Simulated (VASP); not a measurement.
# Mg in VASP: notebook, part 2 of 2

VASP 6.6.1. The steps go on from the part before.

**4. Single point, PBEsol (strain +0.000 along x and y, -0.015 along z)**

Contents of INCAR:

```
PREC     = Accurate       # precision mode
ENCUT    = 520            # plane-wave cutoff, eV
EDIFF    = 1E-6           # SCF threshold, eV
ISMEAR   = 0              # smearing method
SIGMA    = 0.15           # smearing width, eV
LREAL    = False          # projectors in reciprocal space
LASPH    = True           # aspherical terms in the spheres
NELM     = 80             # most SCF steps
ALGO     = Normal         # electronic algorithm
ISIF     = 2              # what is computed and relaxed
LWAVE    = False          # write WAVECAR
LCHARG   = True           # write CHGCAR
GGA      = PS             # functional
LELF     = True           # ELF
LVHAR    = True         
NBANDS   = 7              # bands
```

Contents of KPOINTS:

```
Automatic mesh
0
Gamma
  18 18 18
```

Contents of POSCAR:

```
Mg
1.0
    0.0000000000      2.2442560000      2.2105921600
    2.2442560000      0.0000000000      2.2105921600
    2.2442560000      2.2442560000      0.0000000000
Mg
1
Direct
    0.0000000000      0.0000000000      0.0000000000
```

Potentials or basis: VASP PAW PBE potentials, release 64 (Mg).

Command:

```console
$ cat potpaw_PBE.64/Mg/POTCAR > POTCAR
$ mpirun -np 1 vasp_std > vasp.out
```

OUTCAR:

```text
PREC = Accurate
   ENCUT = 520
   EDIFF = 1E-6
   ISMEAR = 0
   LREAL = False
   LASPH = True
   NELM = 80
   ISIF = 2
   GGA = PS

 ion  position               nearest neighbor table
   1  0.000  0.000  0.000-

  LATTYP: Found a body centered tetragonal cell.
 ALAT       =     3.1738572726
 C/A-ratio  =     1.3930003589

  Lattice vectors:

 A1 = (   0.0000000000,  -2.2442560000,  -2.2105921600)
 A2 = (   0.0000000000,   2.2442560000,  -2.2105921600)
[... 419 lines left out ...]
      7      17.9081      0.00000

 [... further k-points ...]

------------------------ aborting loop because EDIFF is reached ----------------------------------------

  FORCE on cell =-STRESS in cart. coord.  units (eV):
  Direction    XX          YY          ZZ          XY          YZ          ZX
  --------------------------------------------------------------------------------------
  -------------------------------------------------------------------------------------
  Total        0.0842348      0.0842348      0.1075264      0.0000000     -0.0000000      0.0000000
  in kB        6.0606467      6.0606467      7.7364621      0.0000000     -0.0000000      0.0000000
  external PRESSURE =       6.6192518 kB  Pullay stress =       0.0000000 kB

 VOLUME and BASIS-vectors are now :
 -----------------------------------------------------------------------------
  energy-cutoff  :      520.00
  volume of cell :       22.27
      direct lattice vectors                 reciprocal lattice vectors
     0.000000000  2.244256000  2.210592160    -0.222790983  0.222790983  0.226183739
     2.244256000  0.000000000  2.210592160     0.222790983 -0.222790983  0.226183739
     2.244256000  2.244256000  0.000000000     0.222790983  0.222790983 -0.226183739

 POSITION                                       TOTAL-FORCE (eV/Angst)
 -----------------------------------------------------------------------------------
      0.00000      0.00000      0.00000         0.000000     -0.000000      0.000000
 -----------------------------------------------------------------------------------
    total drift:                                0.000000     -0.000000     -0.000000

  FREE ENERGIE OF THE ION-ELECTRON SYSTEM (eV)
  ---------------------------------------------------
  free  energy   TOTEN  =        -1.7122830579 eV

  energy  without entropy=       -1.7072574077  energy(sigma->0) =       -1.70977023
```

OSZICAR:

```text
N       E                     dE             d eps       ncg     rms          rms(c)
DAV:   1    -0.100128776563E+01   -0.10013E+01   -0.78688E+02  7315   0.193E+02
DAV:   2    -0.171953060516E+01   -0.71824E+00   -0.67986E+00  8575   0.114E+01
DAV:   3    -0.172248156758E+01   -0.29510E-02   -0.29488E-02  9233   0.822E-01
DAV:   4    -0.172248509736E+01   -0.35298E-05   -0.35300E-05  9632   0.214E-02
DAV:   5    -0.172248510402E+01   -0.66640E-08   -0.64138E-08  9226   0.521E-04    0.652E-01
DAV:   6    -0.171702570496E+01    0.54594E-02   -0.42024E-04  8575   0.998E-02    0.415E-01
DAV:   7    -0.171228021698E+01    0.47455E-02   -0.16667E-03  8421   0.181E-01    0.220E-02
DAV:   8    -0.171228301124E+01   -0.27943E-05   -0.95352E-06  9765   0.182E-02    0.462E-03
DAV:   9    -0.171228305791E+01   -0.46671E-07   -0.42193E-07  8757   0.256E-03
   1 F= -.17122831E+01 E0= -.17097702E+01  d E =-.502565E-02
```

stdout:

```text
POSCAR found type information on POSCAR Mg
 POSCAR found :  1 types and       1 ions
 scaLAPACK will be used
 -----------------------------------------------------------------------------
|                                                                             |
|                                                                             |
|     You enforced a specific xc type in the INCAR file but a different       |
|     I HOPE YOU KNOW WHAT YOU ARE DOING!                                     |
|                                                                             |
 -----------------------------------------------------------------------------

 LDA part: xc-table for (Slater+PW92), standard interpolation
 POSCAR, INCAR and KPOINTS ok, starting setup
 FFT: planning ... GRIDC
 FFT: planning ... GRID_SOFT
 FFT: planning ... GRID
 WAVECAR not read
 entering main loop
```

Wall time 19 s (1 thread of Intel Xeon 8481C, shared host); peak memory 0.2 GiB.

What came out:

| Item | Value |
| --- | --- |
| Free energy | -1.7123 eV |
| Pressure | 0.7 GPa |
| Band gap on the k mesh | zero (bands 1 and 2 overlap by 2.50 eV) |

Stress tensor (GPa, compression positive):
```
0.61 0.00 0.00
0.00 0.61 0.00
0.00 0.00 0.77
```

Caveat: the cell differs from its parent crystal (strain +0.000 along x and y, -0.015 along z); the PAW data sets were made with another functional, which shifts forces and pressure a little.

**5. Single point, PBEsol (strain +0.000 along x and y, -0.030 along z)**

Contents of INCAR:

```
PREC     = Accurate       # precision mode
ENCUT    = 520            # plane-wave cutoff, eV
EDIFF    = 1E-6           # SCF threshold, eV
ISMEAR   = 0              # smearing method
SIGMA    = 0.15           # smearing width, eV
LREAL    = F              # projectors in reciprocal space
LASPH    = T              # aspherical terms in the spheres
NELM     = 80             # most SCF steps
ALGO     = Normal         # electronic algorithm
ISIF     = 2              # what is computed and relaxed
LWAVE    = F              # write WAVECAR
LCHARG   = F              # write CHGCAR
GGA      = PS             # functional
NBANDS   = 7              # bands
```

KPOINTS is that of step 4.

Contents of POSCAR:

```
Mg
1.0
    0.0000000000      2.2442560000      2.1769283200
    2.2442560000      0.0000000000      2.1769283200
    2.2442560000      2.2442560000      0.0000000000
Mg
1
Direct
    0.0000000000      0.0000000000      0.0000000000
```

Command:

```console
$ cat potpaw_PBE.64/Mg/POTCAR > POTCAR
$ mpirun -np 1 vasp_std > vasp.out
```

Run time: 50 s. Hardware: 1 thread of AMD EPYC 7R32 (Zen 2), shared host; peak memory 0.17 GiB.

It converged, with:

```yaml
Free_energy: -1.7099 eV
Pressure: 1.3 GPa
Band_gap_on_the_k_mesh: zero (bands 1 and 2 overlap by 2.63 eV)
```

Stress tensor (GPa, compression positive):
```
1.18 0.00 0.00
0.00 1.18 0.00
0.00 0.00 1.49
```

Levels at points of the mesh, in eV from the Fermi level:
| k point | band 1 | band 2 | band 3 | band 4 |
| --- | --- | --- | --- | --- |
| (0.00, 0.00, 0.00) | -7.09 | 12.59 | 12.59 | 12.81 |
| (0.50, 0.00, 0.00) | -1.76 | -1.25 | 11.24 | 11.79 |
| (0.50, 0.50, 0.00) | 0.07 | 1.16 | 5.98 | 6.90 |
| (0.50, 0.00, 0.50) | -0.34 | 0.70 | 6.32 | 7.32 |

Caveat: the cell differs from its parent crystal (strain +0.000 along x and y, -0.030 along z); the PAW data sets were made with another functional, which shifts forces and pressure a little.

**6. Overview**

| cell | gap on the mesh (eV) | pressure (GPa) |
| --- | --- | --- |
| a = 3.269 Å, angles 60.0°, 1 atom | none | -2.7 |
| a = 3.198, b = 3.198, c = 3.126 Å, angles 60.7, 60.7, 58.5°, 1 atom | none | 0.1 |
| a = 3.150, b = 3.150, c = 3.174 Å, angles 59.8, 59.8, 60.5°, 1 atom | none | 0.7 |
| a = 3.127, b = 3.127, c = 3.174 Å, angles 59.5, 59.5, 61.0°, 1 atom | none | 1.3 |

Alike in all rows: task single point; level PBEsol; potentials or basis VASP PAW PBE potentials, release 64 (Mg); no spin polarisation; k mesh 18 × 18 × 18; cutoff (eV) 520; smearing gaussian 0.15 eV.

Caveats: the PAW data sets were made with another functional, which shifts forces and pressure a little.

Total energies depend on the potentials used, so only differences within one code and one set of settings carry meaning.
